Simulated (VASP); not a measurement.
A run of VASP 6.6.1 is set up as follows.

File INCAR:

```
PREC = Accurate ; ENCUT = 520
EDIFF = 1E-6 ; ISMEAR = 0
SIGMA = 0.1 ; LREAL = F
LASPH = T ; NELM = 60
ALGO = Normal ; ISIF = 2
LWAVE = F ; LCHARG = T
GGA = PE ; LELF = T
LVHAR = T ; NBANDS = 30
```

The input KPOINTS:

```
Automatic mesh
0
Gamma
  6 6 6
```

The input POSCAR:

```
Ga3As
1.0
    2.2681007808      1.3094885964      4.4678484874
   -2.2681007808      1.3094885964      4.4678484874
    0.0000000000     -2.6189771927      4.4678484874
Ga As
3 1
Direct
    0.2426166083      0.2426166083      0.2426166083
    0.7573833917      0.7573833917      0.7573833917
    0.5000000000      0.5000000000      0.5000000000
    0.0000000000      0.0000000000      0.0000000000
```

Potentials or basis: VASP PAW PBE potentials, release 64 (Ga_d, As).

Run with:

```sh
$ cat potpaw_PBE.64/Ga_d/POTCAR potpaw_PBE.64/As/POTCAR > POTCAR
$ mpirun -np 1 vasp_std > vasp.out
```

Q: What does it give for the pressure?

A: 0.1 GPa.

Q: Estimate the band gap on the k mesh.

A: Zero (bands 22 and 23 overlap by 2.51 eV).

Q: Estimate the largest force.

A: 0.009 eV/Å.

Forces in eV/Å, atoms in the order of the input:
```
Ga   0.000  0.000  0.009
Ga   0.000  0.000 -0.009
Ga   0.000  0.000  0.000
As   0.000  0.000  0.000
```

The PBE single point behind this (4 atoms in its input) took 75 s (wall time) on one MPI rank of Intel Xeon 8259CL. The host was shared with other jobs.
